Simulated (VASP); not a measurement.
Write the native input for VASP 6.6.1 that does the following.

| Property | Result |
| --- | --- |
| Task | G0W0 quasiparticle levels |
| Functional | PBE |
| Potentials or basis | VASP PAW PBE potentials, release 64 (Mg_GW, Zn_GW, Te_GW) |
| Cutoff | 500 eV |
| k mesh | 6 × 6 × 2 |
| Occupations | gaussian, width 0.01 eV |
| Spin | no spin polarisation |
| Dipole correction | no |
| GW scheme | G0W0 |
| GW iterations | 1 |
| Cutoff of the response function | 140 |
| Frequency points | 48 |
| Empty bands | 469 |
| Further INCAR settings | ALGO = EVGW0; EDIFF = 1e-08; NBANDS = 482 |

Crystal: MgZnTe2.

```
Mg Zn Te
1.0
     4.43228    0.00000    0.00000
    -2.21614    3.83846    0.00000
     0.00000    0.00000    7.32996
Mg Zn Te
1 1 2
Direct
  0.33333 0.66667 0.00156
  0.66667 0.33333 0.50076
  0.33333 0.66667 0.38477
  0.66667 0.33333 0.86291
```

One way to write it, as run:

POSCAR

```
MgZnTe2
1.0
    4.4322755904      0.0000000000      0.0000000000
   -2.2161377952      3.8384632579      0.0000000000
    0.0000000000      0.0000000000      7.3299551157
Mg Zn Te
1 1 2
Direct
    0.3333333333      0.6666666667      0.0015623274
    0.6666666667      0.3333333333      0.5007584055
    0.3333333333      0.6666666667      0.3847666155
    0.6666666667      0.3333333333      0.8629126516
```

INCAR.step1

```
SYSTEM = MgZnTe2
PREC     = Accurate       ! precision mode
ENCUT    = 500            ! plane-wave cutoff, eV
EDIFF    = 1E-8           ! SCF threshold, eV
ISMEAR   = 0              ! smearing method
SIGMA    = 0.01           ! smearing width, eV
LREAL    = .FALSE.        ! projectors in reciprocal space
LASPH    = .TRUE.         ! aspherical terms in the spheres
NELM     = 60             ! most SCF steps
ALGO     = Normal         ! electronic algorithm
LWAVE    = .TRUE.         ! write WAVECAR
LCHARG   = .FALSE.        ! write CHGCAR
GGA      = PE             ! functional
```

INCAR.step2

```
SYSTEM = MgZnTe2
PREC     = Accurate       ! precision mode
ENCUT    = 500            ! plane-wave cutoff, eV
EDIFF    = 1E-8           ! SCF threshold, eV
ISMEAR   = 0              ! smearing method
SIGMA    = 0.01           ! smearing width, eV
LREAL    = .FALSE.        ! projectors in reciprocal space
LASPH    = .TRUE.         ! aspherical terms in the spheres
NELM     = 1              ! most SCF steps
ALGO     = Exact          ! electronic algorithm
LWAVE    = .TRUE.         ! write WAVECAR
LCHARG   = .FALSE.        ! write CHGCAR
GGA      = PE             ! functional
NBANDS   = 482            ! bands
LOPTICS  = .TRUE.         ! frequency-dependent dielectric function
ISTART   = 1
```

INCAR.step3

```
SYSTEM = MgZnTe2
PREC     = Accurate       ! precision mode
ENCUT    = 500            ! plane-wave cutoff, eV
EDIFF    = 1E-8           ! SCF threshold, eV
ISMEAR   = 0              ! smearing method
SIGMA    = 0.01           ! smearing width, eV
LREAL    = .FALSE.        ! projectors in reciprocal space
LASPH    = .TRUE.         ! aspherical terms in the spheres
ALGO     = EVGW0          ! electronic algorithm
LWAVE    = .FALSE.        ! write WAVECAR
LCHARG   = .FALSE.        ! write CHGCAR
GGA      = PE             ! functional
NELMGW   = 1            
NBANDS   = 482            ! bands
ENCUTGW  = 140.0          ! cutoff of the response function
NOMEGA   = 48             ! frequency points
PRECFOCK = Fast         
ISTART   = 1            
NBANDSGW = 21
```

KPOINTS

```
Automatic mesh
0
G
  6 6 2
  0 0 0
```

Potentials or basis: VASP PAW PBE potentials, release 64 (Mg_GW, Zn_GW, Te_GW).

The run is started by

```bash
$ cat potpaw_PBE.64/Mg_GW/POTCAR potpaw_PBE.64/Zn_GW/POTCAR potpaw_PBE.64/Te_GW/POTCAR > POTCAR
$ cp INCAR.step1 INCAR
$ mpirun -np 1 vasp_std > vasp.out
$ cp INCAR.step2 INCAR
$ mpirun -np 1 vasp_std > vasp.out
$ cp INCAR.step3 INCAR
$ mpirun -np 1 vasp_std > vasp.out
```

It gave:

```
Quasiparticle gap                                   : 2.42 eV
Least direct quasiparticle gap                      : 2.42 eV
Band gap of the starting levels on the mesh         : 1.30 eV
Least direct gap of the starting levels on the mesh : 1.30 eV
```

Caveat: the k points lie up to 0.43 Å⁻¹ apart; bands, screening cutoff and mesh are small and nothing is extrapolated, so the quasiparticle values aren't converged; spin-orbit coupling is left out, which moves the levels of the heavy elements.

It took 2.6 h on 1 thread of Intel Xeon 8259CL, on a shared host, peak memory 3.3 GiB.
